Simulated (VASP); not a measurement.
# Rh (Fm-3m) in VASP: notebook

Runs on Rh. Level: LDA. Tasks: single point.

All numbers are computed with VASP 6.6.1; they aren't measurements. Logs are shortened: lines on timing, memory, paths and dates and some standing lists are left out, and cuts for length are marked.

### 1 The cell of the first run

It takes space group Fm-3m (No. 225, cubic). The conventional cell has a = 3.828 Å, b = 3.828 Å, c = 3.828 Å, α = 90.00°, β = 90.00°, γ = 90.00°. Within 3.6 Å of Rh (site symmetry m-3m) lie 12 Rh at 2.71 Å.

### 2 Single point, LDA, collinear spin (14.02 Å³/atom)

File INCAR:

```
ALGO     = Normal         # electronic algorithm
EDIFF    = 1E-6           # SCF threshold, eV
ENCUT    = 520            # plane-wave cutoff, eV
ISIF     = 2              # what is computed and relaxed
ISMEAR   = 0              # smearing method
ISPIN    = 2              # spin polarisation
LASPH    = True           # aspherical terms in the spheres
LCHARG   = False          # write CHGCAR
LMAXMIX  = 4              # l up to which the mixer works
LORBIT   = 11             # projections on sites
LREAL    = False          # projectors in reciprocal space
LWAVE    = False          # write WAVECAR
MAGMOM   = 0.125          # initial moments
NBANDS   = 18             # bands
NELM     = 150            # most SCF steps
NUPDOWN  = 0.125          # fixed moment
PREC     = Accurate       # precision mode
SIGMA    = 0.15           # smearing width, eV
```

File KPOINTS:

```
k-points
0
Gamma
  22 22 22
```

File POSCAR:

```
Rh
1.0
    0.0000000000      1.9138416690      1.9138416690
    1.9138416690      0.0000000000      1.9138416690
    1.9138416690      1.9138416690      0.0000000000
Rh
1
Direct
    0.0000000000      0.0000000000      0.0000000000
```

Potentials or basis: VASP PAW LDA potentials, release 64 (Rh_pv).

The run is started by

```console
> cat potpaw_LDA.64/Rh_pv/POTCAR > POTCAR
> mpirun -np 1 vasp_std > vasp.out
```

OUTCAR:

```text
EDIFF = 1E-6
   ENCUT = 520
   ISIF = 2
   ISMEAR = 0
   ISPIN = 2
   LASPH = True
   LORBIT = 11
   LREAL = False
   NELM = 150
   NUPDOWN = 0.125
   PREC = Accurate

 ion  position               nearest neighbor table
   1  0.000  0.000  0.000-

  LATTYP: Found a face centered cubic cell.
 ALAT       =     3.8276833380

  Lattice vectors:

 A1 = (   0.0000000000,   1.9138416690,   1.9138416690)
 A2 = (   1.9138416690,   0.0000000000,   1.9138416690)
 A3 = (   1.9138416690,   1.9138416690,   0.0000000000)

Analysis of symmetry for initial positions (statically):
=====================================================================
 Subroutine PRICEL returns:
 Original cell was already a primitive cell.

 Routine SETGRP: Setting up the symmetry group for a
 face centered cubic supercell.

 Subroutine GETGRP returns: Found 48 space group operations
 (whereof 48 operations were pure point group operations)
 out of a pool of 48 trial point group operations.

The static configuration has the point symmetry O_h .

Analysis of symmetry for dynamics (positions and initial velocities):
=====================================================================
 Subroutine PRICEL returns:
 Original cell was already a primitive cell.

 Routine SETGRP: Setting up the symmetry group for a
 face centered cubic supercell.

 Subroutine GETGRP returns: Found 48 space group operations
 (whereof 48 operations were pure point group operations)
 out of a pool of 48 trial point group operations.

The dynamic configuration has the point symmetry O_h .

Analysis of structural, dynamic, and magnetic symmetry:
=====================================================================
 Subroutine PRICEL returns:
 Original cell was already a primitive cell.

 Routine SETGRP: Setting up the symmetry group for a
 face centered cubic supercell.

 Subroutine GETGRP returns: Found 48 space group operations
 (whereof 48 operations were pure point group operations)
 out of a pool of 48 trial point group operations.

The overall configuration has the point symmetry O_h .

 Subroutine INISYM returns: Found 48 space group operations
 (whereof 48 operations are pure point group operations),
 and found     1 'primitive' translations

----------------------------------------------------------------------------------------

                                     Primitive cell

  volume of cell :      14.0200

  direct lattice vectors                    reciprocal lattice vectors
     0.000000000  1.913841669  1.913841669    -0.261254632  0.261254632  0.261254632
     1.913841669  0.000000000  1.913841669     0.261254632 -0.261254632  0.261254632
     1.913841669  1.913841669  0.000000000     0.261254632  0.261254632 -0.261254632

  length of vectors
     2.706580845  2.706580845  2.706580845     0.452506295  0.452506295  0.452506295

  position of ions in fractional coordinates (direct lattice)
     0.000000000  0.000000000  0.000000000

  ion indices of the primitive-cell ions
   primitive index   ion index
                 1           1

----------------------------------------------------------------------------------------

 KPOINTS: k-points

Automatic generation of k-mesh.
 Grid dimensions read from file:
 generate k-points for:   22   22   22

 Generating k-lattice:

  Cartesian coordinates                     Fractional coordinates (reciprocal lattice)
    -0.011875211  0.011875211  0.011875211     0.045454545  0.000000000  0.000000000
     0.011875211 -0.011875211  0.011875211     0.000000000  0.045454545  0.000000000
     0.011875211  0.011875211 -0.011875211     0.000000000  0.000000000  0.045454545

  Length of vectors
     0.020568468  0.020568468  0.020568468

  Shift w.r.t. Gamma in fractional coordinates (k-lattice)
     0.000000000  0.000000000  0.000000000

 Subroutine IBZKPT returns following result:
 ===========================================

 Found    328 irreducible k-points:

 Following reciprocal coordinates:
            Coordinates               Weight
  0.000000  0.000000  0.000000      1.000000
  0.045455  0.000000  0.000000      8.000000
  0.090909  0.000000  0.000000      8.000000
  0.136364  0.000000  0.000000      8.000000
  0.181818  0.000000  0.000000      8.000000
  0.227273  0.000000  0.000000      8.000000
[... 16 lines left out ...]
  0.500000  0.045455  0.000000     24.000000
 -0.454545  0.045455  0.000000     24.000000
 [... further k-points ...]
   k-points           NKPTS =    328   k-points in BZ     NKDIM =    328   number of bands    NBANDS=     18
   number of dos      NEDOS =    301   number of ions     NIONS =      1
   total plane-waves  NPLWV =   8000
   dimension x,y,z NGX =    20 NGY =   20 NGZ =   20
   dimension x,y,z NGXF=    40 NGYF=   40 NGZF=   40
   ions per type =               1
   NGX,Y,Z   is equivalent  to a cutoff of  12.28, 12.28, 12.28 a.u.
   NGXF,Y,Z  is equivalent  to a cutoff of  24.57, 24.57, 24.57 a.u.
 SYSTEM =  unknown system
   PREC   = accura    normal or accurate (medium, high low for compatibility)
   ISTART =      0    job   : 0-new  1-cont  2-samecut
   ICHARG =      2    charge: 1-file 2-atom 10-const
   ISPIN  =      2    spin polarized calculation?
   LNONCOLLINEAR =      F non collinear calculations
   LSORBIT =      F    spin-orbit coupling
   LASPH  =      T    aspherical Exc in radial PAW
   ENCUT  =  520.0 eV  38.22 Ry    6.18 a.u.   5.03  5.03  5.03*2*pi/ulx,y,z
   NELM   =    150;   NELMIN=  2; NELMDL= -5     # of ELM steps
   EDIFF  = 0.1E-05   stopping-criterion for ELM
   LREAL  =      F    real-space projection
   EDIFFG = 0.1E-04   stopping-criterion for IOM
   NSW    =      0    number of steps for IOM
   IBRION =     -1    ionic relax: 0-MD 1-quasi-New 2-CG
   NFREE  =      0    steps in history (QN), initial steepest desc. (CG)
   ISIF   =      2    stress and relaxation
   ISYM   =      2    0-nonsym 1-usesym 2-fastsym
   POTIM  = 0.5000    time-step for ionic-motion
   TEBEG  =    0.0;   TEEND  =   0.0 temperature during run
   PSTRESS=    0.0 pullay stress
   NELECT =      15.0000    total number of electrons
   NUPDOWN=       0.1250    fix difference up-down
   EMIN   =  10.00;   EMAX   =-10.00  energy-range for DOS
   EFERMI =   0.00;   METHOD = LEGACY
   ISMEAR =     0;   SIGMA  =   0.15  broadening in eV -4-tet -1-fermi 0-gaus
   EFERMI_NEDOS =   21; number of points for ismear=-14 and -15
   IALGO  =     38    algorithm
   IMIX   =      4    mixing-type and parameters
     AMIX     =   0.40;   BMIX     =  1.00
     AMIX_MAG =   1.60;   BMIX_MAG =  1.00
  volume/ion in A,a.u.               =      14.02        94.61
  Fermi-wavevector in a.u.,A,eV,Ry     =   1.674387  3.164133 38.144923  2.803573
  Thomas-Fermi vector in A             =   2.759192
   LORBIT       =     11    0 simple, 1 ext, 2 COOP (PROOUT), +10 PAW based schemes
   GGA     = CA    functional components
   LHFCALC =     F    Hartree Fock is set to
   AEXX    =    0.0000 exact exchange contribution
   IVDW    =     0    specifies the selected vdW correction
   LEPSILON=     F    determine dielectric tensor
   LRPA    =     F    only Hartree local field effects (RPA)
 spin polarized calculation
 Gauss-broadening in eV      SIGMA  =   0.15
  energy-cutoff  :      520.00
  volume of cell :       14.02
 maximum number of plane-waves:       388
   NGX =  9   NGY =  9   NGZ =  9

 number of electron      15.0000004 magnetization       0.1250000

 Free energy of the ion-electron system (eV)
  ---------------------------------------------------
  ext. energy  EPLUGINS =         0.00000000
  ---------------------------------------------------
  free energy    TOTEN  =        -8.65044700 eV

  energy without entropy =       -8.63533158  energy(sigma->0) =       -8.64288929

 E-fermi :  11.2936     XC(G=0): -14.2278

 val. band max:       11.3914895874   @ k =  -0.3182   0.3636   0.0455
 cond. band min:      11.2948149124   @ k =  -0.4091   0.4545   0.0909
 fundamental gap:     -0.0966746750
 Fermi energy:        11.3949339364

 spin component 1

 k-point     1 :       0.0000    0.0000    0.0000
  band No.  band energies     occupation
      1     -34.8273      1.00000
      2     -34.8273      1.00000
      3     -34.8273      1.00000
      4       3.4507      1.00000
      5       8.2955      1.00000
      6       8.2955      1.00000
[... 10 lines left out ...]
     17      43.3402      0.00000
     18      43.3402      0.00000

 k-point     2 :       0.0455    0.0000    0.0000
  band No.  band energies     occupation
      1     -34.8419      1.00000
      2     -34.8293      1.00000
      3     -34.8293      1.00000
      4       3.5330      1.00000
      5       8.2591      1.00000
      6       8.3278      1.00000
[... 10 lines left out ...]
     17      43.0811      0.00000
     18      43.0811      0.00000
[... 442 lines left out ...]
 k-point    24 :      -0.4545    0.0455    0.0000
  band No.  band energies     occupation
      1     -35.5128      1.00000
      2     -34.9348      1.00000
      3     -34.9241      1.00000
      4       5.3830      1.00000
      5       8.1942      1.00000
      6       8.2902      1.00000
[... 10 lines left out ...]
     17      43.1125      0.00000
     18      49.3245      0.00000

 [... further k-points ...]

 spin component 2

 k-point     1 :       0.0000    0.0000    0.0000
  band No.  band energies     occupation
      1     -34.7370      1.00000
      2     -34.7370      1.00000
      3     -34.7370      1.00000
      4       3.4773      1.00000
      5       8.3691      1.00000
      6       8.3691      1.00000
[... 10 lines left out ...]
     17      43.3796      0.00000
     18      43.3796      0.00000

 k-point     2 :       0.0455    0.0000    0.0000
  band No.  band energies     occupation
      1     -34.7516      1.00000
      2     -34.7390      1.00000
      3     -34.7390      1.00000
      4       3.5596      1.00000
      5       8.3324      1.00000
      6       8.4014      1.00000
[... 10 lines left out ...]
     17      43.1206      0.00000
     18      43.1206      0.00000
[... 442 lines left out ...]
 k-point    24 :      -0.4545    0.0455    0.0000
  band No.  band energies     occupation
      1     -35.4241      1.00000
      2     -34.8447      1.00000
      3     -34.8339      1.00000
      4       5.4375      1.00000
      5       8.2692      1.00000
      6       8.3657      1.00000
[... 10 lines left out ...]
     17      43.1422      0.00000
     18      49.3740      0.00000

 [... further k-points ...]

------------------------ aborting loop because EDIFF is reached ----------------------------------------

  FORCE on cell =-STRESS in cart. coord.  units (eV):
  Direction    XX          YY          ZZ          XY          YZ          ZX
  --------------------------------------------------------------------------------------
  -------------------------------------------------------------------------------------
  Total       -1.3190739     -1.3190739     -1.3190739     -0.0000000      0.0000000     -0.0000000
  in kB     -150.7411046   -150.7411046   -150.7411046     -0.0000000      0.0000000     -0.0000000
  external PRESSURE =    -150.7411046 kB  Pullay stress =       0.0000000 kB

 VOLUME and BASIS-vectors are now :
 -----------------------------------------------------------------------------
  energy-cutoff  :      520.00
  volume of cell :       14.02
      direct lattice vectors                 reciprocal lattice vectors
     0.000000000  1.913841669  1.913841669    -0.261254632  0.261254632  0.261254632
     1.913841669  0.000000000  1.913841669     0.261254632 -0.261254632  0.261254632
     1.913841669  1.913841669  0.000000000     0.261254632  0.261254632 -0.261254632

 POSITION                                       TOTAL-FORCE (eV/Angst)
 -----------------------------------------------------------------------------------
      0.00000      0.00000      0.00000         0.000000     -0.000000     -0.000000
 -----------------------------------------------------------------------------------
    total drift:                                0.000000     -0.000000      0.000000

  FREE ENERGIE OF THE ION-ELECTRON SYSTEM (eV)
  ---------------------------------------------------
  free  energy   TOTEN  =        -8.6504470011 eV

  energy  without entropy=       -8.6353315751  energy(sigma->0) =       -8.64288929

 total charge

# of ion       s       p       d       tot
------------------------------------------
    1        0.407   6.291   7.052  13.750

 magnetization (x)

# of ion       s       p       d       tot
------------------------------------------
    1        0.000   0.001   0.122   0.123
```

It took 44 s on 1 thread of Intel Xeon 6975P-C (Granite Rapids), shared host; peak memory 0.22 GiB.

Results:

```yaml
Free_energy: -8.6504 eV
Pressure: -15.1 GPa
Net_moment: 0.12 μB per cell
Site_moments: Rh +0.12 μB
Valence_electrons_inside_the_program's_atomic_spheres: Rh 13.75
```

Caveat: the cell stands under tension; the total moment is fixed, so each spin has its own Fermi level and the state may be an excited one.

### 3 Single point, LDA, collinear spin, ferromagnetic start (14.02 Å³/atom)

File INCAR:

```
SYSTEM = Rh
ALGO = Normal ; EDIFF = 1E-6
ENCUT = 520 ; ISIF = 2
ISMEAR = 0 ; ISPIN = 2
LASPH = .True. ; LCHARG = .False.
LMAXMIX = 4 ; LORBIT = 11
LREAL = .False. ; LWAVE = .False.
MAGMOM = 0.375 ; NBANDS = 18
NELM = 150 ; NUPDOWN = 0.375
PREC = Accurate ; SIGMA = 0.15
```

File KPOINTS:

```
k-points
0
Gamma
  22 22 22
  0 0 0
```

POSCAR is that of step 2.

Potentials or basis: VASP PAW LDA potentials, release 64 (Rh_pv).

The run is started by

```console
> cat potpaw_LDA.64/Rh_pv/POTCAR > POTCAR
> mpirun -np 1 vasp_std > vasp.out
```

Wall time 44 s (1 thread of Intel Xeon 6975P-C (Granite Rapids), shared host); peak memory 0.21 GiB.

Results (log left out):

- Free energy: -8.6245 eV
- Pressure: -14.1 GPa
- Net moment: 0.38 μB per cell
- Site moments: Rh +0.37 μB
- Valence electrons inside the program's atomic spheres: Rh 13.75

Caveat: the cell stands under tension; the total moment is fixed, so each spin has its own Fermi level and the state may be an excited one.

(Part 1 of 2 ends here.)
